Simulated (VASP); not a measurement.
Runs of VASP 6.6.1 on TiB2. The structure is that of space group Fm-3m (No. 225), or close to it. The cells are those of the table. 

```csv
task,cell,gap on the mesh (eV),pressure (GPa)
single point,"a = 3.567 Å, angles 60.0°, 3 atoms",none,4.9
relaxation of cell and atoms,"relaxed from a = 3.366 Å, angles 60.0°, 3 atoms",none,-0.2
relaxation of cell and atoms,"relaxed to 5 GPa from a = 3.366 Å, angles 60.0°, 3 atoms",none,5.2
relaxation of cell and atoms,"relaxed to 10 GPa from a = 3.366 Å, angles 60.0°, 3 atoms",none,10.1
single point,"a = 3.477 Å, angles 60.0°, 3 atoms",none,19.8
single point,"a = 3.534 Å, angles 60.0°, 3 atoms",none,(a)
relaxation of cell and atoms,"relaxed to 20 GPa from a = 3.366 Å, angles 60.0°, 3 atoms",none,19.7
single point,"a = 3.605 Å, angles 60.0°, 3 atoms",none,-0.1
```

Alike in all rows: level PBE; potentials or basis VASP PAW PBE potentials, release 64 (Ti_sv, B); no spin polarisation; k mesh 7 × 7 × 7; cutoff (eV) 500; smearing gaussian 0.1 eV.

**Question.** Estimate the missing entries.

**Answer.** (a) 9.8.

Caveats: the cell stands under pressure (at least some runs); the cell is relaxed towards a set pressure, so the run minimises the enthalpy, not the energy (at least some runs).

A gap of «none» marks levels without a gap at the run's occupations.

Wall times with 3 atoms in the input: PBE single point (4 runs), 18 to 24 s each; PBE cell relaxation (4 runs), 57 s to 1.7 min each. They ran on one MPI rank of AMD EPYC 7R43 (Zen 3). Launch command: `mpirun -np 1 vasp_std > vasp.out`. This isn't a like-for-like benchmark. The hosts were shared with other jobs.
